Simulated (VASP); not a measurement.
# Ni2Cl (P4/nmm) in VASP: relaxation of cell and atoms with PBE

Aim: the relaxation of cell and atoms of Ni2Cl with PBE.

Everything below comes from runs of VASP 6.6.1. Logs are shortened: lines on timing, memory, paths and dates and some standing lists are left out, and cuts for length are marked.

## (1) The cell of the first run

The structure is tetragonal, space group P4/nmm (No. 129). Conventional cell: a = 3.296 Å, b = 3.296 Å, c = 9.477 Å, α = 90.00°, β = 90.00°, γ = 90.00°. Ni (site symmetry -4m2) has 8 Ni at 2.33 to 2.43 Å within 3.1 Å. Within 3.3 Å of Ni (site symmetry 4mm) lie 8 Ni at 2.43 to 3.30 Å and 4 Cl at 2.61 Å. Within 3.4 Å of Cl (site symmetry 4mm) lie 8 Ni at 2.61 to 3.38 Å and 4 Cl at 3.30 Å.

## (2) Relaxation of cell and atoms, PBE, collinear spin, ferromagnetic start

Contents of INCAR:

```
SYSTEM = Ni2Cl
ALGO = Normal
EDIFF = 1E-7
EDIFFG = -0.01
ENCUT = 600
GGA = PE
IBRION = 2
ISIF = 3
ISMEAR = 0
ISPIN = 2
KPAR = 4
LASPH = .TRUE.
LCHARG = .FALSE.
LMAXMIX = 4
LORBIT = 11
LREAL = .FALSE.
LWAVE = .FALSE.
MAGMOM = 1.04 1.04 1.04 1.04 0 0
NELM = 150
NSW = 100
PREC = Accurate
SIGMA = 0.1
```

Contents of KPOINTS:

```
k-points
0
G
  12 12 4
  0 0 0
```

Contents of POSCAR:

```
Ni2Cl
1.0
    3.2960222160      0.0000000000      0.0000000000
    0.0000000000      3.2960222160      0.0000000000
    0.0000000000      0.0000000000      9.4774388607
Ni Cl
4 2
Direct
    0.0000000000      0.0000000000      0.0000000000
    0.5000000000      0.5000000000      0.0000000000
    0.0000000000      0.5000000000      0.1879495765
    0.5000000000      0.0000000000      0.8120504235
    0.0000000000      0.5000000000      0.6886127505
    0.5000000000      0.0000000000      0.3113872495
```

Potentials or basis: VASP PAW PBE potentials, release 64 (Ni, Cl).

Command:

```bash
> cat potpaw_PBE.64/Ni/POTCAR potpaw_PBE.64/Cl/POTCAR > POTCAR
> mpirun -np 4 vasp_std > vasp.out
```

OUTCAR:

```text
SYSTEM = Ni2Cl
   EDIFF = 1E-7
   EDIFFG = -0.01
   ENCUT = 600
   GGA = PE
   IBRION = 2
   ISIF = 3
   ISMEAR = 0
   ISPIN = 2
   LASPH = .TRUE.
   LORBIT = 11
   LREAL = .FALSE.
   NELM = 150
   NSW = 100
   PREC = Accurate

 ion  position               nearest neighbor table
   1  0.000  0.000  0.000-   2 2.33   2 2.33   2 2.33   2 2.33   3 2.43   4 2.43   4 2.43   3 2.43

   2  0.500  0.500  0.000-   1 2.33   1 2.33   1 2.33   1 2.33   4 2.43   4 2.43   3 2.43   3 2.43

   3  0.000  0.500  0.188-   1 2.43   2 2.43   1 2.43   2 2.43   6 2.61   6 2.61   6 2.61   6 2.61

   4  0.500  0.000  0.812-   1 2.43   2 2.43   2 2.43   1 2.43   5 2.61   5 2.61   5 2.61   5 2.61

   5  0.000  0.500  0.689-   4 2.61   4 2.61   4 2.61   4 2.61
   6  0.500  0.000  0.311-   3 2.61   3 2.61   3 2.61   3 2.61

  LATTYP: Found a simple tetragonal cell.
 ALAT       =     3.2960222160
 C/A-ratio  =     2.8754171664

  Lattice vectors:

 A1 = (   3.2960222160,   0.0000000000,   0.0000000000)
 A2 = (   0.0000000000,   3.2960222160,   0.0000000000)
 A3 = (   0.0000000000,   0.0000000000,   9.4774388607)

Analysis of symmetry for initial positions (statically):
=====================================================================
 Subroutine PRICEL returns:
 Original cell was already a primitive cell.

 Routine SETGRP: Setting up the symmetry group for a
 simple tetragonal supercell.

 Subroutine GETGRP returns: Found 16 space group operations
 (whereof  8 operations were pure point group operations)
 out of a pool of 16 trial point group operations.

The static configuration has the point symmetry D_2d.
 The point group associated with its full space group is D_4h.

Analysis of symmetry for dynamics (positions and initial velocities):
=====================================================================
 Subroutine PRICEL returns:
 Original cell was already a primitive cell.

 Routine SETGRP: Setting up the symmetry group for a
 simple tetragonal supercell.

 Subroutine GETGRP returns: Found 16 space group operations
 (whereof  8 operations were pure point group operations)
 out of a pool of 16 trial point group operations.

The dynamic configuration has the point symmetry D_2d.
 The point group associated with its full space group is D_4h.

Analysis of structural, dynamic, and magnetic symmetry:
=====================================================================
 Subroutine PRICEL returns:
[... 136 lines left out ...]
   IMIX   =      4    mixing-type and parameters
     AMIX     =   0.40;   BMIX     =  1.00
     AMIX_MAG =   1.60;   BMIX_MAG =  1.00
  volume/ion in A,a.u.               =      17.16       115.80
  Fermi-wavevector in a.u.,A,eV,Ry     =   1.320228  2.494870 23.714988  1.743002
  Thomas-Fermi vector in A             =   2.450069
   LORBIT       =     11    0 simple, 1 ext, 2 COOP (PROOUT), +10 PAW based schemes
   GGA     = PE    functional components
   LHFCALC =     F    Hartree Fock is set to
   AEXX    =    0.0000 exact exchange contribution
   IVDW    =     0    specifies the selected vdW correction
   LEPSILON=     F    determine dielectric tensor
   LRPA    =     F    only Hartree local field effects (RPA)
 conjugate gradient relaxation of ions
 spin polarized calculation
 Gauss-broadening in eV      SIGMA  =   0.10
  energy-cutoff  :      600.00
  volume of cell :      102.96
 maximum number of plane-waves:      3482
 NGX is ok and might be reduce to    28

--------------------------------------- Ionic step        1  -------------------------------------------

 number of electron      53.9999974 magnetization       3.8290481

 Free energy of the ion-electron system (eV)
  ---------------------------------------------------
  ext. energy  EPLUGINS =         0.00000000
  ---------------------------------------------------
  free energy    TOTEN  =       -24.50858764 eV

  energy without entropy =      -24.46802049  energy(sigma->0) =      -24.48830407

------------------------ aborting loop because EDIFF is reached ----------------------------------------

  FORCE on cell =-STRESS in cart. coord.  units (eV):
  Direction    XX          YY          ZZ          XY          YZ          ZX
  --------------------------------------------------------------------------------------
  -------------------------------------------------------------------------------------
  Total        0.0026060      0.0026060      0.0049982      0.0000000      0.0000000      0.0000000
  in kB        0.0405528      0.0405528      0.0777776      0.0000000      0.0000000      0.0000000
  external PRESSURE =       0.0529611 kB  Pullay stress =       0.0000000 kB
[... 147 lines left out ...]
--------------------------------------- Ionic step        5  -------------------------------------------

 number of electron      53.9999973 magnetization       3.8295317

 Free energy of the ion-electron system (eV)
  ---------------------------------------------------
  ext. energy  EPLUGINS =         0.00000000
  ---------------------------------------------------
  free energy    TOTEN  =       -24.50991571 eV

  energy without entropy =      -24.46705240  energy(sigma->0) =      -24.48848406

 E-fermi :   4.5300     XC(G=0): -10.1738

 val. band max:        4.5296878474   @ k =   0.4167   0.3333   0.0000
 cond. band min:       4.5366648047   @ k =   0.5000   0.2500   0.0000
 fundamental gap:      0.0069769573
 Fermi energy:         4.5299957632

 spin component 1

 k-point     1 :       0.0000    0.0000    0.0000
  band No.  band energies     occupation
      1     -11.1994      1.00000
      2     -11.1320      1.00000
      3      -2.7842      1.00000
      4      -0.2992      1.00000
      5      -0.0554      1.00000
      6       0.0709      1.00000
[... 877 lines left out ...]
     33       8.8002      0.00000
     34       9.3425      0.00000

 [... further k-points ...]

 spin component 2

 k-point     1 :       0.0000    0.0000    0.0000
  band No.  band energies     occupation
      1     -11.0761      1.00000
      2     -11.0071      1.00000
      3      -2.7867      1.00000
      4      -0.2163      1.00000
      5       0.2180      1.00000
      6       0.4908      1.00000
[... 912 lines left out ...]
  FREE ENERGIE OF THE ION-ELECTRON SYSTEM (eV)
  ---------------------------------------------------
  free  energy   TOTEN  =       -24.5099157144 eV

  energy  without entropy=      -24.4670524035  energy(sigma->0) =      -24.48848406

 reached required accuracy - stopping structural energy minimisation

 total charge

# of ion       s       p       d       tot
------------------------------------------
    1        0.543   0.432   8.337   9.313
    2        0.543   0.432   8.337   9.313
    3        0.357   0.316   8.309   8.982
    4        0.357   0.316   8.309   8.982
    5        1.611   3.450   0.000   5.060
    6        1.611   3.450   0.000   5.060
--------------------------------------------------
tot          5.021   8.397  33.293  46.711

 magnetization (x)

# of ion       s       p       d       tot
------------------------------------------
    1       -0.002  -0.032   0.840   0.805
    2       -0.002  -0.032   0.840   0.805
    3       -0.007  -0.010   1.024   1.007
    4       -0.007  -0.010   1.024   1.007
    5        0.005   0.099   0.000   0.104
    6        0.005   0.099   0.000   0.104
--------------------------------------------------
tot         -0.011   0.115   3.727   3.832
```

It took 5.9 min on 4 MPI ranks of Intel Xeon 6975P-C (Granite Rapids), shared host; peak memory 0.64 GiB.

What came out:

```
Free energy                                           : -24.5099 eV
Relaxed volume                                        : 17.14 Å³/atom
Relaxed cell                                          : a = 3.295 Å, b = 3.295 Å, c = 9.475 Å, α = 90.00°, β = 90.00°, γ = 90.00°
Space group after relaxing (to 0.1 Å)                 : P4/nmm (No. 129)
Energy gained by relaxing                             : 0.2 meV/atom
Ionic steps                                           : 5
Pressure after relaxing                               : 0.0 GPa
Largest force after relaxing                          : 0.004 eV/Å
Net moment                                            : 3.83 μB per cell
Site moments                                          : Ni +0.81, +1.01 (each value once); Cl +0.10 μB
Valence electrons inside the program's atomic spheres : Ni 9.31, 8.98 (each value once); Cl 5.06
```

Forces on the atoms (eV/Å):
```
Ni   0.000  0.000  0.000
Ni   0.000  0.000  0.000
Ni   0.000  0.000 -0.001
Ni   0.000  0.000  0.001
Cl   0.000  0.000  0.004
Cl   0.000  0.000 -0.004
```

The path:
```tsv
step	energy change (eV)	largest force (eV/Å)	pressure (GPa)	volume (Å³)
1	0.0000	0.0761	0.01	102.96
2	-0.0007	0.0476	-0.05	102.97
3	-0.0013	0.0131	-0.12	102.99
4	-0.0013	0.0051	0.11	102.71
5	-0.0013	0.0042	0.03	102.84
```

Final structure:
```xyz
6
Lattice="3.2946 0.0000 0.0000 0.0000 3.2946 0.0000 0.0000 0.0000 9.4751" Properties=species:S:1:pos:R:3 pbc="T T T"
Ni    0.0000    0.0000    0.0000
Ni    1.6473    1.6473    0.0000
Ni    0.0000    1.6473    1.7920
Ni    1.6473    0.0000    7.6832
Cl    0.0000    1.6473    6.5334
Cl    1.6473    0.0000    2.9417
```

Caveat: this functional lacks dispersion, which binds layers or chains, so the pressure and a relaxed spacing across them are unreliable. With open d or f shells a metallic result of PBE can be an artefact of self-interaction; +U or a hybrid may open a gap.
